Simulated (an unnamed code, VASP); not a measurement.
**Two plane-wave programs on Ga2SnO2**

```xyz
5
Lattice="3.1804 0.0000 0.0000 -1.5902 2.7543 0.0000 0.0000 0.0000 9.4016" Properties=species:S:1:pos:R:3 pbc="T T T"
Ga    0.0000    1.8362    2.5819
Ga    1.5902    0.9181    6.8196
Sn    0.0000    0.0000    0.0000
O     1.5902    0.9181    3.2579
O     0.0000    1.8362    6.1437
```

Alike in both runs: functional PBE; k mesh 12 × 12 × 4; occupations gaussian, width 0.1 eV; no spin polarisation.

The unnamed code relaxed the structure, and its values are those at the end. VASP's run is a single point on that final structure, the one shown.

```csv
,VASP,unnamed code
version,VASP 6.6.1,unnamed code
potentials or method,"VASP PAW PBE potentials, release 64 (Ga_d, Sn_d, O)","scalar-relativistic, plane waves, PAW"
plane-wave cutoff (eV),520,420
valence electrons in the cell,52,52
```

|  | VASP | unnamed code | unnamed code less VASP |
| --- | --- | --- | --- |
| gap on the k mesh at the Fermi level (eV) | none | none | - |
| pressure (GPa) | 0.3 | 0.0 | -0.30 |
| rms of the force components (eV/Å) | 0.021 | 0.000 | -0.0204 |

A gap of «none» marks a metal or a gap that the smearing closes.

How long it took:

- unnamed code: 114 s of wall time on 1 thread of an Intel Xeon Platinum 8259CL (Skylake/Cascade Lake), started by `dft run input.yaml --threads 1 --pin off --max-ram 2560MiB --backend cpu --events-out ev --progress --plain --runs-dir out`.

Each time is that of a single run on a shared host, so it is rough. The unnamed code's time covers its whole relaxation, of 10 steps. The unnamed code was a development build. These times show the scale of the cost.
